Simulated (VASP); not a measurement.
## NaI: single point with PBE

NaI:

```
CELL_PARAMETERS angstrom
5.46783 0.00000 0.00000
-2.73392 4.73528 0.00000
0.00000 0.00000 6.52912
ATOMIC_POSITIONS crystal
Na 0.33333 0.66667 0.25000
Na 0.66667 0.33333 0.75000
I 0.66667 0.33333 0.25000
I 0.33333 0.66667 0.75000
```

```yaml
Program: VASP 6.6.1
Task: single point
Functional: PBE
Potentials_or_basis: VASP PAW PBE potentials, release 64 (Na_pv, I)
Cutoff: 520 eV
k_mesh: 6 × 6 × 4
Occupations: fermi-dirac, width 0.02 eV
Spin: no spin polarisation
Dipole_correction: no
Further_INCAR_settings: ALGO = Normal; EDIFF = 1e-06; NBANDS = 22
```

```yaml
Pressure: 0.0 GPa
Band_gap_on_the_k_mesh: 3.52 eV
```

Levels at points of the mesh, in eV from the valence-band top:
| k point | band 10 | band 11 | band 12 | band 13 | band 14 | band 15 | band 16 | band 17 | band 18 | band 19 |
| --- | --- | --- | --- | --- | --- | --- | --- | --- | --- | --- |
| (0.00, 0.00, 0.00) | -0.87 | -0.87 | -0.35 | -0.35 | 0.00 | 3.52 | 4.69 | 6.81 | 6.81 | 7.75 |
| (0.50, 0.00, 0.00) | -1.12 | -1.11 | -0.93 | -0.60 | -0.29 | 5.04 | 5.36 | 6.54 | 6.74 | 6.95 |
| (0.00, 0.00, 0.50) | -1.04 | -0.62 | -0.62 | -0.62 | -0.62 | 5.04 | 5.04 | 6.68 | 6.68 | 6.68 |
| (0.50, 0.00, 0.50) | -1.71 | -0.74 | -0.74 | -0.27 | -0.27 | 5.35 | 5.35 | 7.00 | 7.00 | 7.93 |

Run time: 120 s on 1 thread of Intel Xeon 8259CL (shared host), peak memory 0.3 GiB.

Caveat: spin-orbit coupling is left out, which moves the levels of the heavy elements. A k mesh can miss the band edges.
